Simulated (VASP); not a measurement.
# CoSi2 (P1) in VASP: single point with PBEsol

Aim: the single point of CoSi2 with PBEsol.

Program: VASP 6.6.1. These are calculated values, not measurements. Logs are shortened: lines on timing, memory, paths and dates and some standing lists are left out, and cuts for length are marked.

## (1) The cell of the first run

The typed cell holds 6 atoms: a = 3.757 Å, b = 3.757 Å, c = 6.506 Å, α = 73.22°, β = 73.22°, γ = 60.00°.

## (2) Single point, PBEsol (atom 6 moved 0.06 Å)

Input file INCAR:

```
SYSTEM = CoSi2
PREC = Accurate
ENCUT = 520
EDIFF = 1E-6
ISMEAR = 0
SIGMA = 0.15
LREAL = .False.
LASPH = .True.
NELM = 60
ALGO = Fast
ISIF = 2
LWAVE = .False.
LCHARG = .True.
GGA = PS
LELF = .True.
LVHAR = .True.
NBANDS = 26
```

Input file KPOINTS:

```
Automatic mesh
0
Gamma
  12 12 10
  0 0 0
```

Input file POSCAR:

```
CoSi2
1.0
    0.0000000000     -2.6562539695     -2.6562539695
   -2.6562539695      0.0000000000     -2.6562539695
    2.6562539695      2.6562539695     -5.3125079389
Co Si
2 4
Direct
   -0.0024159131      0.0024422579     -0.0006330309
    0.4975840869      0.5024422579      0.4993669691
    0.1225840869      0.1274422579      0.6243669691
    0.6225840869      0.6274422579      0.1243669691
    0.3725840869      0.3774422579      0.8743669691
    0.8870795653      0.8627887105      0.3781651545
```

Potentials or basis: VASP PAW PBE potentials, release 64 (Co, Si).

Launch:

```sh
cat potpaw_PBE.64/Co/POTCAR potpaw_PBE.64/Si/POTCAR > POTCAR
mpirun -np 1 vasp_std > vasp.out
```

OUTCAR:

```text
SYSTEM = CoSi2
   PREC = Accurate
   ENCUT = 520
   EDIFF = 1E-6
   ISMEAR = 0
   LREAL = .False.
   LASPH = .True.
   NELM = 60
   ISIF = 2
   GGA = PS

 ion  position               nearest neighbor table
   1  0.998  0.002  0.999-   3 2.30   4 2.30   4 2.30   5 2.30   5 2.30   4 2.30   5 2.30   6 2.32

   2  0.498  0.502  0.499-   6 2.24   5 2.30   4 2.30   3 2.30   3 2.30   3 2.30   6 2.30   6 2.33

   3  0.123  0.127  0.624-   1 2.30   2 2.30   2 2.30   2 2.30   6 2.61   6 2.64   5 2.66   5 2.66
                             5 2.66   6 2.69
   4  0.623  0.627  0.124-   2 2.30   1 2.30   1 2.30   1 2.30   6 2.63   5 2.66   5 2.66   5 2.66
                             6 2.68   6 2.71
   5  0.373  0.377  0.874-   2 2.30   1 2.30   1 2.30   1 2.30   3 2.66   4 2.66   3 2.66   3 2.66
                             4 2.66   4 2.66
   6  0.887  0.863  0.378-   2 2.24   2 2.30   1 2.32   2 2.33   3 2.61   4 2.63   3 2.64   4 2.68
                             3 2.69   4 2.71

  LATTYP: Found a trigonal (rhomboedric) cell.
 ALAT       =     6.5064668525
 COS(alpha) =     0.8333333333

  Lattice vectors:

 A1 = (   2.6562539695,   5.3125079390,  -2.6562539694)
 A2 = (   5.3125079390,   2.6562539695,  -2.6562539694)
 A3 = (   2.6562539695,   2.6562539695,  -5.3125079389)

Analysis of symmetry for initial positions (statically):
=====================================================================
 Subroutine PRICEL returns:
 Original cell was already a primitive cell.

 Routine SETGRP: Setting up the symmetry group for a
 trigonal (rhombohedral) supercell.

 Subroutine GETGRP returns: Found  1 space group operations
 (whereof  1 operations were pure point group operations)
 out of a pool of 12 trial point group operations.

The static configuration has the point symmetry C_1 .

Analysis of symmetry for dynamics (positions and initial velocities):
=====================================================================
 Subroutine PRICEL returns:
 Original cell was already a primitive cell.

 Routine SETGRP: Setting up the symmetry group for a
 trigonal (rhombohedral) supercell.

 Subroutine GETGRP returns: Found  1 space group operations
 (whereof  1 operations were pure point group operations)
 out of a pool of 12 trial point group operations.

The dynamic configuration has the point symmetry C_1 .

 Subroutine INISYM returns: Found  1 space group operations
 (whereof  1 operations are pure point group operations),
 and found     1 'primitive' translations

----------------------------------------------------------------------------------------

                                     Primitive cell

  volume of cell :      74.9668

  direct lattice vectors                    reciprocal lattice vectors
     0.000000000 -2.656253969 -2.656253969     0.094117506 -0.282352519 -0.094117506
    -2.656253969  0.000000000 -2.656253969    -0.282352519  0.094117506 -0.094117506
     2.656253969  2.656253969 -5.312507939     0.094117506  0.094117506 -0.094117506

  length of vectors
     3.756510389  3.756510389  6.506466852     0.312152455  0.312152455  0.163016303

  position of ions in fractional coordinates (direct lattice)
     0.997584087  0.002442258  0.999366969
     0.497584087  0.502442258  0.499366969
     0.122584087  0.127442258  0.624366969
     0.622584087  0.627442258  0.124366969
     0.372584087  0.377442258  0.874366969
     0.887079565  0.862788710  0.378165155

  ion indices of the primitive-cell ions
   primitive index   ion index
                 1           1
                 2           2
                 3           3
                 4           4
                 5           5
                 6           6

----------------------------------------------------------------------------------------

 KPOINTS: Automatic mesh
[... 21 lines left out ...]
|           W    W   A  A   R    R  NN   N  II  NN   N  G    G  !!!           |
|           W    W  A    A  R    R  N N  N  II  N N  N  G       !!!           |
|           W WW W  AAAAAA  RRRRR   N  N N  II  N  N N  G  GGG   !            |
|           WW  WW  A    A  R   R   N   NN  II  N   NN  G    G                |
|           W    W  A    A  R    R  N    N  II  N    N   GGGG   !!!           |
|                                                                             |
|     Your reciprocal lattice and k-lattice belong to different lattice       |
|     classes:                                                                |
|                                                                             |
|        The reciprocal lattice is rhombohedral (trigonal),                   |
|        whereas your k-lattice is base-centered monoclinic.                  |
|                                                                             |
|     Results are often still useful ...                                      |
|                                                                             |
 -----------------------------------------------------------------------------

 WARNING: IBZKPT: internal override: KBLOWUP is changed to .FALSE.
      ... skipping the blow-up phase ...

 Subroutine IBZKPT returns following result:
 ===========================================

 Found    724 irreducible k-points:

 Following reciprocal coordinates:
            Coordinates               Weight
  0.000000  0.000000  0.000000      1.000000
  0.083333  0.000000  0.000000      2.000000
  0.166667  0.000000  0.000000      2.000000
  0.250000  0.000000  0.000000      2.000000
  0.333333  0.000000  0.000000      2.000000
  0.416667  0.000000  0.000000      2.000000
[... 16 lines left out ...]
  0.250000  0.166667  0.000000      2.000000
  0.333333  0.166667  0.000000      2.000000
 [... further k-points ...]
   k-points           NKPTS =    724   k-points in BZ     NKDIM =    724   number of bands    NBANDS=     26
   number of dos      NEDOS =    301   number of ions     NIONS =      6
   total plane-waves  NPLWV =  37632
   dimension x,y,z NGX =    28 NGY =   28 NGZ =   48
   dimension x,y,z NGXF=    56 NGYF=   56 NGZF=   96
   ions per type =               2   4
   NGX,Y,Z   is equivalent  to a cutoff of  12.39, 12.39, 12.26 a.u.
   NGXF,Y,Z  is equivalent  to a cutoff of  24.78, 24.78, 24.53 a.u.
 SYSTEM =  CoSi2
   PREC   = accura    normal or accurate (medium, high low for compatibility)
   ISTART =      0    job   : 0-new  1-cont  2-samecut
   ICHARG =      2    charge: 1-file 2-atom 10-const
   ISPIN  =      1    spin polarized calculation?
   LNONCOLLINEAR =      F non collinear calculations
   LSORBIT =      F    spin-orbit coupling
   LASPH  =      T    aspherical Exc in radial PAW
   ENCUT  =  520.0 eV  38.22 Ry    6.18 a.u.   6.98  6.98 12.10*2*pi/ulx,y,z
   NELM   =     60;   NELMIN=  2; NELMDL= -5     # of ELM steps
   EDIFF  = 0.1E-05   stopping-criterion for ELM
   LREAL  =      F    real-space projection
   EDIFFG = 0.1E-04   stopping-criterion for IOM
   NSW    =      0    number of steps for IOM
   IBRION =     -1    ionic relax: 0-MD 1-quasi-New 2-CG
   NFREE  =      0    steps in history (QN), initial steepest desc. (CG)
   ISIF   =      2    stress and relaxation
   ISYM   =      2    0-nonsym 1-usesym 2-fastsym
   POTIM  = 0.5000    time-step for ionic-motion
   TEBEG  =    0.0;   TEEND  =   0.0 temperature during run
   PSTRESS=    0.0 pullay stress
   NELECT =      34.0000    total number of electrons
   NUPDOWN=      -1.0000    fix difference up-down
   EMIN   =  10.00;   EMAX   =-10.00  energy-range for DOS
   EFERMI =   0.00;   METHOD = LEGACY
   ISMEAR =     0;   SIGMA  =   0.15  broadening in eV -4-tet -1-fermi 0-gaus
   EFERMI_NEDOS =   21; number of points for ismear=-14 and -15
   IALGO  =     68    algorithm
   IMIX   =      4    mixing-type and parameters
     AMIX     =   0.40;   BMIX     =  1.00
     AMIX_MAG =   1.60;   BMIX_MAG =  1.00
  volume/ion in A,a.u.               =      12.49        84.32
  Fermi-wavevector in a.u.,A,eV,Ry     =   1.257800  2.376897 21.525240  1.582060
  Thomas-Fermi vector in A             =   2.391441
   LORBIT       =      0    0 simple, 1 ext, 2 COOP (PROOUT), +10 PAW based schemes
   GGA     = PS    functional components
   LHFCALC =     F    Hartree Fock is set to
   AEXX    =    0.0000 exact exchange contribution
   IVDW    =     0    specifies the selected vdW correction
   LEPSILON=     F    determine dielectric tensor
   LRPA    =     F    only Hartree local field effects (RPA)
 non-spin polarized calculation
 RMM-DIIS sequential band-by-band and
 Gauss-broadening in eV      SIGMA  =   0.15
  energy-cutoff  :      520.00
  volume of cell :       74.97
 maximum number of plane-waves:      2055
   NGX = 13   NGY = 13   NGZ = 25

 number of electron      34.0000011 magnetization

 Free energy of the ion-electron system (eV)
  ---------------------------------------------------
  ext. energy  EPLUGINS =         0.00000000
  ---------------------------------------------------
  free energy    TOTEN  =       -41.95697153 eV

  energy without entropy =      -41.93533230  energy(sigma->0) =      -41.94615192

 E-fermi :  10.3147     XC(G=0): -11.9676

 val. band max:       10.3133218028   @ k =   0.0833   0.1667   0.3000
 cond. band min:      10.3165314032   @ k =  -0.2500   0.0833   0.3000
 fundamental gap:      0.0032096004
 Fermi energy:        10.3147311402

 k-point     1 :       0.0000    0.0000    0.0000
  band No.  band energies     occupation
      1      -2.9826      2.00000
      2       0.3704      2.00000
      3       0.9898      2.00000
      4       6.1174      2.00000
      5       6.1331      2.00000
      6       6.1498      2.00000
[... 685 lines left out ...]
     25      16.1599      0.00000
     26      16.9696      0.00000

 [... further k-points ...]

------------------------ aborting loop because EDIFF is reached ----------------------------------------

  FORCE on cell =-STRESS in cart. coord.  units (eV):
  Direction    XX          YY          ZZ          XY          YZ          ZX
  --------------------------------------------------------------------------------------
  -------------------------------------------------------------------------------------
  Total        0.0983365      0.0842341      0.0765668     -0.2289002      0.4897486     -0.2766254
  in kB        2.1016322      1.8002365      1.6363730     -4.8920176     10.4668261     -5.9119914
  external PRESSURE =       1.8460806 kB  Pullay stress =       0.0000000 kB

 VOLUME and BASIS-vectors are now :
 -----------------------------------------------------------------------------
  energy-cutoff  :      520.00
  volume of cell :       74.97
      direct lattice vectors                 reciprocal lattice vectors
     0.000000000 -2.656253969 -2.656253969     0.094117506 -0.282352519 -0.094117506
    -2.656253969  0.000000000 -2.656253969    -0.282352519  0.094117506 -0.094117506
     2.656253969  2.656253969 -5.312507939     0.094117506  0.094117506 -0.094117506

 POSITION                                       TOTAL-FORCE (eV/Angst)
 -----------------------------------------------------------------------------------
      2.64809      0.00474     -7.96547         0.052125      0.042899     -0.048212
     -0.00817      0.00474     -5.30921         0.272615     -0.246390     -0.110049
      1.31996      1.33286     -3.98109         0.089056     -0.050384     -0.027428
     -1.33630     -1.32339     -3.98109         0.042029     -0.044704     -0.013231
      1.31996      1.33286     -6.63734         0.051562      0.008284     -0.037662
     -1.28728     -1.35181     -6.65710        -0.507387      0.290295      0.236582
 -----------------------------------------------------------------------------------
    total drift:                                0.000281     -0.000098     -0.000064

  FREE ENERGIE OF THE ION-ELECTRON SYSTEM (eV)
  ---------------------------------------------------
  free  energy   TOTEN  =       -41.9569715284 eV

  energy  without entropy=      -41.9353323027  energy(sigma->0) =      -41.94615192
```

It took 38 min on 1 thread of Oxide Virtual Turin-like, shared host; peak memory 1.1 GiB.

What came out:

| Item | Value |
| --- | --- |
| Free energy | -41.9570 eV |
| Pressure | 0.2 GPa |
| Largest force | 0.631 eV/Å |
| Band gap on the k mesh | zero (bands 17 and 18 overlap by 3.51 eV) |

Forces in eV/Å, atoms in the order of the input:
```
Co   0.052  0.043 -0.048
Co   0.273 -0.246 -0.110
Si   0.089 -0.050 -0.027
Si   0.042 -0.045 -0.013
Si   0.052  0.008 -0.038
Si  -0.507  0.290  0.237
```

Caveat: the cell differs from its parent crystal (atom 6 moved 0.06 Å); the PAW data sets were made with another functional, which shifts forces and pressure a little; the run has no spin polarisation.
